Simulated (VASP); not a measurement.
# NiO (P1) in VASP: single point with PBE+U

Aim: the single point of NiO with PBE+U.

Everything below comes from runs of VASP 6.6.1. Logs are shortened: lines on timing, memory, paths and dates and some standing lists are left out, and cuts for length are marked.

## (1) The cell of the first run

The typed cell holds 4 atoms: a = 5.107 Å, b = 5.107 Å, c = 5.107 Å, α = 33.56°, β = 33.56°, γ = 33.56°.

## (2) Single point, PBE+U, collinear spin

INCAR reads:

```
SYSTEM = NiO
PREC = Accurate
ENCUT = 600
EDIFF = 1E-6
ISMEAR = -1
SIGMA = 0.1
LREAL = .False.
LASPH = .True.
NELM = 200
ALGO = Normal
ISIF = 2
LWAVE = .False.
LCHARG = .True.
ISPIN = 2
MAGMOM = 0 0 0.01 -0.01
LORBIT = 11
LMAXMIX = 4
LDAU = .True.
LDAUTYPE = 2
LDAUL = 2 -1
LDAUU = 6 0
LDAUJ = 0 0
LDAUPRINT = 1
GGA = PE
LELF = .True.
LVHAR = .True.
NBANDS = 28
GGA_COMPAT = .False.
```

KPOINTS reads:

```
Automatic mesh
0
Gamma
  2 2 2
  0 0 0
```

POSCAR reads:

```
NiO
1.0
    4.1700000000      2.0850000000      2.0850000000
    2.0850000000      4.1700000000      2.0850000000
    2.0850000000      2.0850000000      4.1700000000
Ni O
2 2
Direct
   -0.0046451000      0.0018896100     -0.0065006800
    0.4998084600      0.5034094900      0.5066002900
    0.2524404800      0.2442255600      0.2578956100
    0.7553746700      0.7460719200      0.7477781800
```

Potentials or basis: VASP PAW PBE potentials, release 64 (Ni, O).

Run with:

```bash
$ cat potpaw_PBE.64/Ni/POTCAR potpaw_PBE.64/O/POTCAR > POTCAR
$ mpirun -np 1 vasp_std > vasp.out
```

OUTCAR:

```text
SYSTEM = NiO
   PREC = Accurate
   ENCUT = 600
   EDIFF = 1E-6
   ISMEAR = -1
   LREAL = .False.
   LASPH = .True.
   NELM = 200
   ISIF = 2
   ISPIN = 2
   LORBIT = 11
   GGA = PE

 ion  position               nearest neighbor table
   1  0.995  0.002  0.993-   3 2.03   3 2.04   3 2.07   4 2.09   4 2.11   4 2.12   2 2.87   2 2.87
                             2 2.88   2 3.01   2 3.03   2 3.03
   2  0.500  0.503  0.507-   3 2.05   3 2.08   3 2.08   4 2.10   4 2.12   4 2.13   1 2.87   1 2.87
                             1 2.88   1 3.01   1 3.03   1 3.03
   3  0.252  0.244  0.258-   1 2.03   1 2.04   2 2.05   1 2.07   2 2.08   2 2.08
   4  0.755  0.746  0.748-   1 2.09   2 2.10   1 2.11   2 2.12   1 2.12   2 2.13

  LATTYP: Found a trigonal (rhomboedric) cell.
 ALAT       =     5.1071861137
 COS(alpha) =     0.8333333333

  Lattice vectors:

 A1 = (   4.1700000000,   2.0850000000,   2.0850000000)
 A2 = (   2.0850000000,   4.1700000000,   2.0850000000)
 A3 = (   2.0850000000,   2.0850000000,   4.1700000000)

Analysis of symmetry for initial positions (statically):
=====================================================================
 Subroutine PRICEL returns:
 Original cell was already a primitive cell.

 Routine SETGRP: Setting up the symmetry group for a
 trigonal (rhombohedral) supercell.

 Subroutine GETGRP returns: Found  1 space group operations
 (whereof  1 operations were pure point group operations)
 out of a pool of 12 trial point group operations.

The static configuration has the point symmetry C_1 .

Analysis of symmetry for dynamics (positions and initial velocities):
=====================================================================
 Subroutine PRICEL returns:
 Original cell was already a primitive cell.

 Routine SETGRP: Setting up the symmetry group for a
 trigonal (rhombohedral) supercell.

 Subroutine GETGRP returns: Found  1 space group operations
 (whereof  1 operations were pure point group operations)
 out of a pool of 12 trial point group operations.

The dynamic configuration has the point symmetry C_1 .

Analysis of structural, dynamic, and magnetic symmetry:
=====================================================================
 Subroutine PRICEL returns:
 Original cell was already a primitive cell.

 Routine SETGRP: Setting up the symmetry group for a
 trigonal (rhombohedral) supercell.

 Subroutine GETGRP returns: Found  1 space group operations
 (whereof  1 operations were pure point group operations)
 out of a pool of 12 trial point group operations.

The overall configuration has the point symmetry C_1 .

 Subroutine INISYM returns: Found  1 space group operations
 (whereof  1 operations are pure point group operations),
 and found     1 'primitive' translations

----------------------------------------------------------------------------------------

                                     Primitive cell

  volume of cell :      36.2559

  direct lattice vectors                    reciprocal lattice vectors
     4.170000000  2.085000000  2.085000000     0.359712230 -0.119904077 -0.119904077
     2.085000000  4.170000000  2.085000000    -0.119904077  0.359712230 -0.119904077
     2.085000000  2.085000000  4.170000000    -0.119904077 -0.119904077  0.359712230

  length of vectors
     5.107186114  5.107186114  5.107186114     0.397676833  0.397676833  0.397676833

  position of ions in fractional coordinates (direct lattice)
     0.995354900  0.001889610  0.993499320
     0.499808460  0.503409490  0.506600290
     0.252440480  0.244225560  0.257895610
     0.755374670  0.746071920  0.747778180

  ion indices of the primitive-cell ions
   primitive index   ion index
[... 129 lines left out ...]
  o =  0.9753  v =  0.0000  0.0000  0.0000  0.0000  0.0000  0.4915  0.8334 -0.0044  0.2524 -0.0093      0.0000  0.0000  0.0000  0.0000  0.0000  0.0000  0.0000  0.0000  0.0000  0.0000
  o =  0.9753  v =  0.4886  0.8434 -0.0044  0.2232 -0.0099  0.0000  0.0000  0.0000  0.0000  0.0000      0.0000  0.0000  0.0000  0.0000  0.0000  0.0000  0.0000  0.0000  0.0000  0.0000
  o =  0.9755  v =  0.0000  0.0000  0.0000  0.0000  0.0000 -0.0031 -0.2879  0.0033  0.9575  0.0190      0.0000  0.0000  0.0000  0.0000  0.0000  0.0000  0.0000  0.0000  0.0000  0.0000
  o =  0.9756  v =  0.0030 -0.2572  0.0034  0.9662  0.0186  0.0000  0.0000  0.0000  0.0000  0.0000      0.0000  0.0000  0.0000  0.0000  0.0000  0.0000  0.0000  0.0000  0.0000  0.0000
  o =  0.9758  v = -0.8725  0.4715  0.0089  0.1283 -0.0036  0.0000  0.0000  0.0000  0.0000  0.0000      0.0000  0.0000  0.0000  0.0000  0.0000  0.0000  0.0000  0.0000  0.0000  0.0000
  o =  0.9758  v =  0.0000  0.0000  0.0000  0.0000  0.0000 -0.8708  0.4714  0.0089  0.1390 -0.0036      0.0000  0.0000  0.0000  0.0000  0.0000  0.0000  0.0000  0.0000  0.0000  0.0000

atom =   2  type =  1  l = 2

 onsite density matrix

spin component  1

  0.9749 -0.0001 -0.0027 -0.0002  0.0006
 -0.0001  0.9752  0.0033 -0.0002 -0.0008
 -0.0027  0.0033  0.6739  0.0025 -0.0005
 -0.0002 -0.0002  0.0025  0.9751  0.0013
  0.0006 -0.0008 -0.0005  0.0013  0.7020

spin component  2

  0.9749 -0.0001 -0.0027 -0.0002  0.0005
 -0.0001  0.9752  0.0033 -0.0002 -0.0008
 -0.0027  0.0033  0.6739  0.0023 -0.0005
 -0.0002 -0.0002  0.0023  0.9751  0.0013
  0.0005 -0.0008 -0.0005  0.0013  0.7019

 occupancies and eigenvectors

  o =  0.6738  v =  0.0000  0.0000  0.0000  0.0000  0.0000 -0.0090  0.0110 -0.9997  0.0078 -0.0192      0.0000  0.0000  0.0000  0.0000  0.0000  0.0000  0.0000  0.0000  0.0000  0.0000
  o =  0.6738  v = -0.0090  0.0110 -0.9997  0.0085 -0.0166  0.0000  0.0000  0.0000  0.0000  0.0000      0.0000  0.0000  0.0000  0.0000  0.0000  0.0000  0.0000  0.0000  0.0000  0.0000
  o =  0.7019  v =  0.0000  0.0000  0.0000  0.0000  0.0000  0.0022 -0.0032  0.0192  0.0044 -0.9998      0.0000  0.0000  0.0000  0.0000  0.0000  0.0000  0.0000  0.0000  0.0000  0.0000
  o =  0.7020  v =  0.0022 -0.0032  0.0166  0.0044 -0.9998  0.0000  0.0000  0.0000  0.0000  0.0000      0.0000  0.0000  0.0000  0.0000  0.0000  0.0000  0.0000  0.0000  0.0000  0.0000
  o =  0.9747  v =  0.7578  0.3575  0.0016  0.5458  0.0030  0.0000  0.0000  0.0000  0.0000  0.0000      0.0000  0.0000  0.0000  0.0000  0.0000  0.0000  0.0000  0.0000  0.0000  0.0000
  o =  0.9747  v =  0.0000  0.0000  0.0000  0.0000  0.0000  0.7660  0.3578  0.0012  0.5340  0.0029      0.0000  0.0000  0.0000  0.0000  0.0000  0.0000  0.0000  0.0000  0.0000  0.0000
  o =  0.9752  v =  0.0000  0.0000  0.0000  0.0000  0.0000 -0.6050  0.6816  0.0161  0.4112 -0.0014      0.0000  0.0000  0.0000  0.0000  0.0000  0.0000  0.0000  0.0000  0.0000  0.0000
  o =  0.9752  v = -0.6119  0.6793  0.0165  0.4048 -0.0015  0.0000  0.0000  0.0000  0.0000  0.0000      0.0000  0.0000  0.0000  0.0000  0.0000  0.0000  0.0000  0.0000  0.0000  0.0000
  o =  0.9754  v =  0.2261  0.6408 -0.0011 -0.7336 -0.0048  0.0000  0.0000  0.0000  0.0000  0.0000      0.0000  0.0000  0.0000  0.0000  0.0000  0.0000  0.0000  0.0000  0.0000  0.0000
  o =  0.9754  v =  0.0000  0.0000  0.0000  0.0000  0.0000  0.2169  0.6382 -0.0006 -0.7387 -0.0048      0.0000  0.0000  0.0000  0.0000  0.0000  0.0000  0.0000  0.0000  0.0000  0.0000

 number of electron      32.0000002 magnetization      -0.0000172

 Free energy of the ion-electron system (eV)
  ---------------------------------------------------
  ext. energy  EPLUGINS =         0.00000000
  ---------------------------------------------------
  free energy    TOTEN  =       -15.95566753 eV

  energy without entropy =      -15.70860843  energy(sigma->0) =      -15.83213798

 E-fermi :   7.6175     XC(G=0): -12.6234

 val. band max:        7.6117210693   @ k =   0.5000   0.5000   0.5000
 cond. band min:       7.6197967049   @ k =   0.5000   0.0000   0.0000
 fundamental gap:      0.0080756357
 Fermi energy:         7.6174525065

 spin component 1

 k-point     1 :       0.0000    0.0000    0.0000
  band No.  band energies     occupation
      1     -12.7705      1.00000
      2     -11.3124      1.00000
      3      -0.7088      1.00000
      4       1.8841      1.00000
      5       1.9026      1.00000
      6       3.8360      1.00000
[... 237 lines left out ...]
     27      28.3866      0.00000
     28      28.4598      0.00000
 Fermi energy:         7.6174525065

 spin component 2

 k-point     1 :       0.0000    0.0000    0.0000
  band No.  band energies     occupation
      1     -12.7705      1.00000
      2     -11.3125      1.00000
      3      -0.7088      1.00000
      4       1.8839      1.00000
      5       1.9027      1.00000
      6       3.8360      1.00000
[... 237 lines left out ...]
     27      28.3867      0.00000
     28      28.4598      0.00000

------------------------ aborting loop because EDIFF is reached ----------------------------------------

  FORCE on cell =-STRESS in cart. coord.  units (eV):
  Direction    XX          YY          ZZ          XY          YZ          ZX
  --------------------------------------------------------------------------------------
  -------------------------------------------------------------------------------------
  Total       -2.1810066     -2.1820628     -2.1232757     -0.9429952     -0.9428717     -0.9490939
  in kB      -96.3805464    -96.4272206    -93.8293697    -41.6717632    -41.6663094    -41.9412737
  external PRESSURE =     -95.5457122 kB  Pullay stress =       0.0000000 kB

 VOLUME and BASIS-vectors are now :
 -----------------------------------------------------------------------------
  energy-cutoff  :      600.00
  volume of cell :       36.26
      direct lattice vectors                 reciprocal lattice vectors
     4.170000000  2.085000000  2.085000000     0.359712230 -0.119904077 -0.119904077
     2.085000000  4.170000000  2.085000000    -0.119904077  0.359712230 -0.119904077
     2.085000000  2.085000000  4.170000000    -0.119904077 -0.119904077  0.359712230

 POSITION                                       TOTAL-FORCE (eV/Angst)
 -----------------------------------------------------------------------------------
      6.22602      4.15464      6.22215         0.215791      0.038684      0.226216
      4.19007      4.19758      4.20423        -0.025900     -0.178315     -0.061846
      2.09960      2.08247      2.11097        -0.044384      0.141340     -0.211235
      6.26459      6.24519      6.24875        -0.145507     -0.001709      0.046865
 -----------------------------------------------------------------------------------
    total drift:                                0.000093     -0.000018      0.000177

  FREE ENERGIE OF THE ION-ELECTRON SYSTEM (eV)
  ---------------------------------------------------
  free  energy   TOTEN  =       -15.9556675334 eV

  energy  without entropy=      -15.7086084251  energy(sigma->0) =      -15.83213798

 total charge

# of ion       s       p       d       tot
------------------------------------------
    1        0.290   0.388   8.561   9.238
    2        0.281   0.369   8.571   9.221
    3        1.553   3.388   0.000   4.940
    4        1.564   3.351   0.000   4.916
--------------------------------------------------
tot          3.687   7.496  17.132  28.315

 magnetization (x)

# of ion       s       p       d       tot
------------------------------------------
    1       -0.000   0.000  -0.001  -0.001
    2        0.000  -0.000   0.001   0.001
    3       -0.000   0.000   0.000   0.000
    4       -0.000  -0.000   0.000  -0.000
--------------------------------------------------
tot         -0.000  -0.000  -0.000  -0.000
```

Wall time 5.4 min (1 thread of Intel Xeon 8481C, shared host); peak memory 0.32 GiB.

Results:

| Quantity | Value |
| --- | --- |
| Free energy | -15.9557 eV |
| Pressure | -9.6 GPa |
| Largest force | 0.315 eV/Å |
| Band gap on the k mesh | zero (filled and empty bands overlap) |
| Net moment | 0.00 μB per cell |
| Valence electrons inside the program's atomic spheres | Ni 9.24, 9.22; O 4.94, 4.92 |

Forces on the atoms (eV/Å):
```
Ni   0.216  0.039  0.226
Ni  -0.026 -0.178 -0.062
O   -0.044  0.141 -0.211
O   -0.146 -0.002  0.047
```

Eigenvalues of the final occupation matrices:
```csv
site,spin,trace,eigenvalues
site 1 d,1,4.30,0.67 0.70 0.98 0.98 0.98
site 1 d,2,4.30,0.67 0.70 0.98 0.98 0.98
site 2 d,1,4.30,0.67 0.70 0.97 0.98 0.98
site 2 d,2,4.30,0.67 0.70 0.97 0.98 0.98
```

Caveat: the k points lie up to 1.25 Å⁻¹ apart, too coarse for converged energies, forces and pressures; no moment was typed at the start, so none could form.
